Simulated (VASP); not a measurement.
# CsGe3Cl (Pm-3m) in VASP: a series of runs

CsGe3Cl is run at these levels: PBE; tasks: single point, relaxation of cell and atoms.

Program: VASP 6.6.1. These are calculated values, not measurements. Logs are shortened: lines on timing, memory, paths and dates and some standing lists are left out, and cuts for length are marked.

## (1) The cell of the first run

It takes space group Pm-3m (No. 221, cubic). Conventional cell: a = 5.342 Å, b = 5.342 Å, c = 5.342 Å, α = 90.00°, β = 90.00°, γ = 90.00°. Within 5.0 Å of Cs (site symmetry m-3m) lie 12 Ge at 3.78 Å and 8 Cl at 4.63 Å. Ge (site symmetry 4/mmm) has 2 Cl at 2.67 Å within 3.5 Å. Cl (site symmetry m-3m) has 6 Ge at 2.67 Å within 3.5 Å.

The cell was generated, and may not be a known phase.

## (2) Single point, PBE

INCAR reads:

```
SYSTEM = CsGe3Cl
  PREC = Accurate
  ENCUT = 520
  EDIFF = 1E-7
  ISMEAR = 0
  SIGMA = 0.1
  LREAL = .False.
  LASPH = .True.
  NELM = 60
  ALGO = Fast
  ISIF = 2
  LWAVE = .False.
  LCHARG = .True.
  GGA = PE
  LELF = .True.
  LVHAR = .True.
  NBANDS = 37
```

KPOINTS reads:

```
regular mesh
0
Gamma
  4 4 4
  0 0 0
```

POSCAR reads:

```
CsGe3Cl
1.0
    5.3417043166      0.0000000000      0.0000000000
    0.0000000000      5.3417043166      0.0000000000
    0.0000000000      0.0000000000      5.3417043166
Cs Ge Cl
1 3 1
Direct
    0.0000000000      0.0000000000      0.0000000000
    0.0000000000      0.5000000000      0.5000000000
    0.5000000000      0.0000000000      0.5000000000
    0.5000000000      0.5000000000      0.0000000000
    0.5000000000      0.5000000000      0.5000000000
```

Potentials or basis: VASP PAW PBE potentials, release 64 (Cs_sv, Ge_d, Cl).

Run with:

```sh
$ cat potpaw_PBE.64/Cs_sv/POTCAR potpaw_PBE.64/Ge_d/POTCAR potpaw_PBE.64/Cl/POTCAR > POTCAR
$ mpirun -np 1 vasp_std > vasp.out
```

OUTCAR:

```text
SYSTEM = CsGe3Cl
   PREC = Accurate
   ENCUT = 520
   EDIFF = 1E-7
   ISMEAR = 0
   LREAL = .False.
   LASPH = .True.
   NELM = 60
   ISIF = 2
   GGA = PE

 ion  position               nearest neighbor table
   1  0.000  0.000  0.000-
   2  0.000  0.500  0.500-   5 2.67   5 2.67
   3  0.500  0.000  0.500-   5 2.67   5 2.67
   4  0.500  0.500  0.000-   5 2.67   5 2.67
   5  0.500  0.500  0.500-   2 2.67   3 2.67   4 2.67   4 2.67   3 2.67   2 2.67

  LATTYP: Found a simple cubic cell.
 ALAT       =     5.3417043166

  Lattice vectors:

 A1 = (   5.3417043166,   0.0000000000,   0.0000000000)
 A2 = (   0.0000000000,   5.3417043166,   0.0000000000)
 A3 = (   0.0000000000,   0.0000000000,   5.3417043166)

Analysis of symmetry for initial positions (statically):
=====================================================================
 Subroutine PRICEL returns:
 Original cell was already a primitive cell.

 Routine SETGRP: Setting up the symmetry group for a
 simple cubic supercell.

 Subroutine GETGRP returns: Found 48 space group operations
 (whereof 48 operations were pure point group operations)
 out of a pool of 48 trial point group operations.

The static configuration has the point symmetry O_h .

Analysis of symmetry for dynamics (positions and initial velocities):
=====================================================================
 Subroutine PRICEL returns:
 Original cell was already a primitive cell.

 Routine SETGRP: Setting up the symmetry group for a
 simple cubic supercell.

 Subroutine GETGRP returns: Found 48 space group operations
 (whereof 48 operations were pure point group operations)
 out of a pool of 48 trial point group operations.

The dynamic configuration has the point symmetry O_h .

 Subroutine INISYM returns: Found 48 space group operations
 (whereof 48 operations are pure point group operations),
 and found     1 'primitive' translations

----------------------------------------------------------------------------------------

                                     Primitive cell

  volume of cell :     152.4191

  direct lattice vectors                    reciprocal lattice vectors
     5.341704317  0.000000000  0.000000000     0.187206169  0.000000000  0.000000000
     0.000000000  5.341704317  0.000000000     0.000000000  0.187206169  0.000000000
     0.000000000  0.000000000  5.341704317     0.000000000  0.000000000  0.187206169

  length of vectors
     5.341704317  5.341704317  5.341704317     0.187206169  0.187206169  0.187206169

  position of ions in fractional coordinates (direct lattice)
     0.000000000  0.000000000  0.000000000
     0.000000000  0.500000000  0.500000000
     0.500000000  0.000000000  0.500000000
     0.500000000  0.500000000  0.000000000
     0.500000000  0.500000000  0.500000000

  ion indices of the primitive-cell ions
   primitive index   ion index
                 1           1
                 2           2
                 3           3
                 4           4
                 5           5

----------------------------------------------------------------------------------------

 KPOINTS: regular mesh

Automatic generation of k-mesh.
 Grid dimensions read from file:
 generate k-points for:    4    4    4

 Generating k-lattice:

  Cartesian coordinates                     Fractional coordinates (reciprocal lattice)
     0.046801542  0.000000000  0.000000000     0.250000000  0.000000000  0.000000000
     0.000000000  0.046801542  0.000000000     0.000000000  0.250000000  0.000000000
     0.000000000  0.000000000  0.046801542     0.000000000  0.000000000  0.250000000

  Length of vectors
     0.046801542  0.046801542  0.046801542

  Shift w.r.t. Gamma in fractional coordinates (k-lattice)
     0.000000000  0.000000000  0.000000000

 Subroutine IBZKPT returns following result:
 ===========================================

 Found     10 irreducible k-points:

 Following reciprocal coordinates:
            Coordinates               Weight
  0.000000  0.000000  0.000000      1.000000
  0.250000  0.000000  0.000000      6.000000
  0.500000  0.000000  0.000000      3.000000
  0.250000  0.250000  0.000000     12.000000
  0.500000  0.250000  0.000000     12.000000
  0.500000  0.500000  0.000000      3.000000
  0.250000  0.250000  0.250000      8.000000
  0.500000  0.250000  0.250000     12.000000
  0.500000  0.500000  0.250000      6.000000
  0.500000  0.500000  0.500000      1.000000
   k-points           NKPTS =     10   k-points in BZ     NKDIM =     10   number of bands    NBANDS=     37
   number of dos      NEDOS =    301   number of ions     NIONS =      5
   total plane-waves  NPLWV =  64000
   dimension x,y,z NGX =    40 NGY =   40 NGZ =   40
   dimension x,y,z NGXF=    80 NGYF=   80 NGZF=   80
   ions per type =               1   3   1
   NGX,Y,Z   is equivalent  to a cutoff of  12.45, 12.45, 12.45 a.u.
   NGXF,Y,Z  is equivalent  to a cutoff of  24.90, 24.90, 24.90 a.u.
 SYSTEM =  CsGe3Cl
   PREC   = accura    normal or accurate (medium, high low for compatibility)
   ISTART =      0    job   : 0-new  1-cont  2-samecut
   ICHARG =      2    charge: 1-file 2-atom 10-const
   ISPIN  =      1    spin polarized calculation?
   LNONCOLLINEAR =      F non collinear calculations
   LSORBIT =      F    spin-orbit coupling
   LASPH  =      T    aspherical Exc in radial PAW
   ENCUT  =  520.0 eV  38.22 Ry    6.18 a.u.   9.93  9.93  9.93*2*pi/ulx,y,z
   NELM   =     60;   NELMIN=  2; NELMDL= -5     # of ELM steps
   EDIFF  = 0.1E-06   stopping-criterion for ELM
   LREAL  =      F    real-space projection
   EDIFFG = 0.1E-05   stopping-criterion for IOM
   NSW    =      0    number of steps for IOM
   IBRION =     -1    ionic relax: 0-MD 1-quasi-New 2-CG
   NFREE  =      0    steps in history (QN), initial steepest desc. (CG)
   ISIF   =      2    stress and relaxation
   ISYM   =      2    0-nonsym 1-usesym 2-fastsym
   POTIM  = 0.5000    time-step for ionic-motion
   TEBEG  =    0.0;   TEEND  =   0.0 temperature during run
   PSTRESS=    0.0 pullay stress
   NELECT =      58.0000    total number of electrons
   NUPDOWN=      -1.0000    fix difference up-down
   EMIN   =  10.00;   EMAX   =-10.00  energy-range for DOS
   EFERMI =   0.00;   METHOD = LEGACY
   ISMEAR =     0;   SIGMA  =   0.10  broadening in eV -4-tet -1-fermi 0-gaus
   EFERMI_NEDOS =   21; number of points for ismear=-14 and -15
   IALGO  =     68    algorithm
   IMIX   =      4    mixing-type and parameters
     AMIX     =   0.40;   BMIX     =  1.00
     AMIX_MAG =   1.60;   BMIX_MAG =  1.00
  volume/ion in A,a.u.               =      30.48       205.72
  Fermi-wavevector in a.u.,A,eV,Ry     =   1.186327  2.241832 19.148447  1.407371
  Thomas-Fermi vector in A             =   2.322502
   LORBIT       =      0    0 simple, 1 ext, 2 COOP (PROOUT), +10 PAW based schemes
   GGA     = PE    functional components
   LHFCALC =     F    Hartree Fock is set to
   AEXX    =    0.0000 exact exchange contribution
   IVDW    =     0    specifies the selected vdW correction
   LEPSILON=     F    determine dielectric tensor
   LRPA    =     F    only Hartree local field effects (RPA)
 non-spin polarized calculation
 RMM-DIIS sequential band-by-band and
 Gauss-broadening in eV      SIGMA  =   0.10
  energy-cutoff  :      520.00
  volume of cell :      152.42
 maximum number of plane-waves:      4130
 NGX is ok and might be reduce to    40

 number of electron      57.9999929 magnetization

 Free energy of the ion-electron system (eV)
  ---------------------------------------------------
  ext. energy  EPLUGINS =         0.00000000
  ---------------------------------------------------
  free energy    TOTEN  =       -13.17467079 eV

  energy without entropy =      -13.12568488  energy(sigma->0) =      -13.15017784

 E-fermi :   3.1916     XC(G=0):  -8.9958

 val. band max:        3.1768571339   @ k =   0.2500   0.2500   0.0000
 cond. band min:       3.2810989124   @ k =   0.5000   0.0000   0.0000
 fundamental gap:      0.1042417785
 Fermi energy:         3.1916112668

 k-point     1 :       0.0000    0.0000    0.0000
  band No.  band energies     occupation
      1     -22.0059      2.00000
      2     -21.9817      2.00000
      3     -21.9817      2.00000
      4     -21.9354      2.00000
      5     -21.9354      2.00000
      6     -21.9354      2.00000
[... 29 lines left out ...]
     36       6.8920      0.00000
     37       6.9115      0.00000

 k-point     2 :       0.2500    0.0000    0.0000
  band No.  band energies     occupation
      1     -22.0024      2.00000
      2     -21.9835      2.00000
      3     -21.9816      2.00000
      4     -21.9354      2.00000
      5     -21.9334      2.00000
      6     -21.9334      2.00000
[... 29 lines left out ...]
     36       7.4324      0.00000
     37       7.9747      0.00000

 k-point     3 :       0.5000    0.0000    0.0000
  band No.  band energies     occupation
      1     -21.9978      2.00000
      2     -21.9865      2.00000
      3     -21.9816      2.00000
      4     -21.9354      2.00000
      5     -21.9287      2.00000
      6     -21.9287      2.00000
[... 29 lines left out ...]
     36       8.0164      0.00000
     37       8.0836      0.00000

 k-point     4 :       0.2500    0.2500    0.0000
  band No.  band energies     occupation
      1     -21.9991      2.00000
      2     -21.9841      2.00000
      3     -21.9828      2.00000
      4     -21.9338      2.00000
      5     -21.9331      2.00000
      6     -21.9320      2.00000
[... 29 lines left out ...]
     36       7.5121      0.00000
     37       8.2017      0.00000
[... 123 lines left out ...]
      1     -21.9922      2.00000
      2     -21.9866      2.00000
      3     -21.9842      2.00000
      4     -21.9323      2.00000
      5     -21.9293      2.00000
      6     -21.9289      2.00000
[... 29 lines left out ...]
     36       8.5112      0.00000
     37       8.8092      0.00000

 k-point     9 :       0.5000    0.5000    0.2500
  band No.  band energies     occupation
      1     -21.9882      2.00000
      2     -21.9867      2.00000
      3     -21.9867      2.00000
      4     -21.9301      2.00000
      5     -21.9296      2.00000
      6     -21.9296      2.00000
[... 29 lines left out ...]
     36       8.1543      0.00000
     37       8.9957      0.00000

 k-point    10 :       0.5000    0.5000    0.5000
  band No.  band energies     occupation
      1     -21.9867      2.00000
      2     -21.9867      2.00000
      3     -21.9867      2.00000
      4     -21.9299      2.00000
      5     -21.9299      2.00000
      6     -21.9299      2.00000
[... 29 lines left out ...]
     36       7.3505      0.00000
     37       8.4067      0.00000

------------------------ aborting loop because EDIFF is reached ----------------------------------------

  FORCE on cell =-STRESS in cart. coord.  units (eV):
  Direction    XX          YY          ZZ          XY          YZ          ZX
  --------------------------------------------------------------------------------------
  -------------------------------------------------------------------------------------
  Total        0.3947450      0.3947450      0.3947450     -0.0000000      0.0000000     -0.0000000
  in kB        4.1494230      4.1494230      4.1494230     -0.0000000      0.0000000     -0.0000000
  external PRESSURE =       4.1494230 kB  Pullay stress =       0.0000000 kB

 VOLUME and BASIS-vectors are now :
 -----------------------------------------------------------------------------
  energy-cutoff  :      520.00
  volume of cell :      152.42
      direct lattice vectors                 reciprocal lattice vectors
     5.341704317  0.000000000  0.000000000     0.187206169  0.000000000  0.000000000
     0.000000000  5.341704317  0.000000000     0.000000000  0.187206169  0.000000000
     0.000000000  0.000000000  5.341704317     0.000000000  0.000000000  0.187206169

 POSITION                                       TOTAL-FORCE (eV/Angst)
 -----------------------------------------------------------------------------------
      0.00000      0.00000      0.00000         0.000000      0.000000      0.000000
      0.00000      2.67085      2.67085         0.000000      0.000000      0.000000
      2.67085      0.00000      2.67085         0.000000      0.000000      0.000000
      2.67085      2.67085      0.00000         0.000000      0.000000      0.000000
      2.67085      2.67085      2.67085         0.000000      0.000000      0.000000
 -----------------------------------------------------------------------------------
    total drift:                               -0.000000     -0.000000     -0.000000

  FREE ENERGIE OF THE ION-ELECTRON SYSTEM (eV)
  ---------------------------------------------------
  free  energy   TOTEN  =       -13.1746707944 eV

  energy  without entropy=      -13.1256848814  energy(sigma->0) =      -13.15017784
```

Run time: 82 s. Hardware: 1 thread of Oxide Virtual Turin-like, shared host; peak memory 0.23 GiB.

Results:

| Quantity | Value |
| --- | --- |
| Free energy | -13.1747 eV |
| Pressure | 0.4 GPa |
| Band gap on the k mesh | zero (bands 29 and 30 overlap by 0.73 eV) |

Levels at points of the mesh, in eV from the Fermi level:
| k point | band 25 | band 26 | band 27 | band 28 | band 29 | band 30 | band 31 | band 32 | band 33 | band 34 |
| --- | --- | --- | --- | --- | --- | --- | --- | --- | --- | --- |
| (0.00, 0.00, 0.00) | -6.84 | -6.84 | 0.48 | 0.48 | 0.48 | 0.85 | 0.85 | 0.85 | 3.36 | 3.36 |
| (0.50, 0.00, 0.00) | -6.86 | -3.68 | -0.40 | -0.36 | -0.04 | -0.04 | 0.09 | 0.09 | 0.54 | 4.26 |
| (0.50, 0.50, 0.00) | -3.58 | -3.58 | -2.34 | -0.55 | -0.55 | 0.10 | 0.37 | 0.37 | 0.97 | 2.39 |
| (0.50, 0.50, 0.50) | -3.63 | -3.63 | -1.45 | -1.45 | -1.45 | -0.25 | 1.03 | 1.03 | 2.61 | 2.61 |

Caveat: spin-orbit coupling is left out, which moves the levels of the heavy elements.

## (3) Relaxation of cell and atoms, PBE

This run uses another cell than the first one, of 26.06 Å³/atom.

INCAR reads:

```
PREC = Accurate
ENCUT = 600
EDIFF = 1E-6
ISMEAR = 0
SIGMA = 0.1
LREAL = False
LASPH = True
NELM = 60
ALGO = Fast
ISIF = 3
LWAVE = False
LCHARG = False
GGA = PE
IBRION = 2
NSW = 90
EDIFFG = -0.04
```

KPOINTS reads:

```
regular mesh
0
Gamma
  4 4 4
```

POSCAR: that of step 2 with these lines changed.

```diff
@@ -2,5 +2,5 @@
 1.0
-    5.3417043166      0.0000000000      0.0000000000
-    0.0000000000      5.3417043166      0.0000000000
-    0.0000000000      0.0000000000      5.3417043166
+    5.0697945000      0.0000000000      0.0000000000
+    0.0000000000      5.0697945000      0.0000000000
+    0.0000000000      0.0000000000      5.0697945000
 Cs Ge Cl
```

Potentials or basis: VASP PAW PBE potentials, release 64 (Cs_sv, Ge_d, Cl).

Run with:

```sh
$ cat potpaw_PBE.64/Cs_sv/POTCAR potpaw_PBE.64/Ge_d/POTCAR potpaw_PBE.64/Cl/POTCAR > POTCAR
$ mpirun -np 1 vasp_std > vasp.out
```

It took 3.6 min on 1 thread of Oxide Virtual Turin-like, shared host; peak memory 0.26 GiB.

It converged, with:

- Free energy: -13.1772 eV
- Relaxed volume: 31.10 Å³/atom
- Relaxed cell: a = 5.378 Å, b = 5.378 Å, c = 5.378 Å, α = 90.00°, β = 90.00°, γ = 90.00°
- Space group after relaxing (to 0.1 Å): Pm-3m (No. 221)
- Energy gained by relaxing: 75.8 meV/atom
- Ionic steps: 4
- Pressure after relaxing: -0.1 GPa
- Band gap on the k mesh: zero (bands 29 and 30 overlap by 0.73 eV)

The path:
```tsv
step	energy change (eV)	largest force (eV/Å)	pressure (GPa)	volume (Å³)
1	0.0000	0.0000	5.70	130.31
2	-0.3576	0.0000	1.09	148.60
3	-0.3772	0.0000	-0.30	157.53
4	-0.3792	0.0000	-0.10	155.51
```

Final structure:
```cif
data_structure
_symmetry_space_group_name_H-M 'P 1'
_symmetry_Int_Tables_number 1
_cell_length_a 5.3775
_cell_length_b 5.3775
_cell_length_c 5.3775
_cell_angle_alpha 90.000
_cell_angle_beta 90.000
_cell_angle_gamma 90.000
_cell_volume 155.51
loop_
_atom_site_label
_atom_site_type_symbol
_atom_site_fract_x
_atom_site_fract_y
_atom_site_fract_z
_atom_site_occupancy
Cs1 Cs 0.00000 0.00000 0.00000 1
Ge1 Ge 0.00000 0.50000 0.50000 1
Ge2 Ge 0.50000 0.00000 0.50000 1
Ge3 Ge 0.50000 0.50000 0.00000 1
Cl1 Cl 0.50000 0.50000 0.50000 1
```

Levels at points of the mesh, in eV from the Fermi level:
```
           k point  band 26  band 27  band 28  band 29  band 30  band 31  band 32  band 33
(0.00, 0.00, 0.00)    -6.74     0.45     0.45     0.45     0.83     0.83     0.83     3.36
(0.50, 0.00, 0.00)    -3.70    -0.41    -0.34    -0.03    -0.03     0.09     0.09     0.53
(0.50, 0.50, 0.00)    -3.61    -2.28    -0.52    -0.52     0.08     0.34     0.34     0.97
(0.50, 0.50, 0.50)    -3.65    -1.43    -1.43    -1.43    -0.28     1.03     1.03     2.54
```

Caveat: the volume moved by over 15 % at a fixed basis, so the end points are rough; spin-orbit coupling is left out, which moves the levels of the heavy elements.

The gap in the log of VASP goes by the Fermi energy; the results here count the filled bands.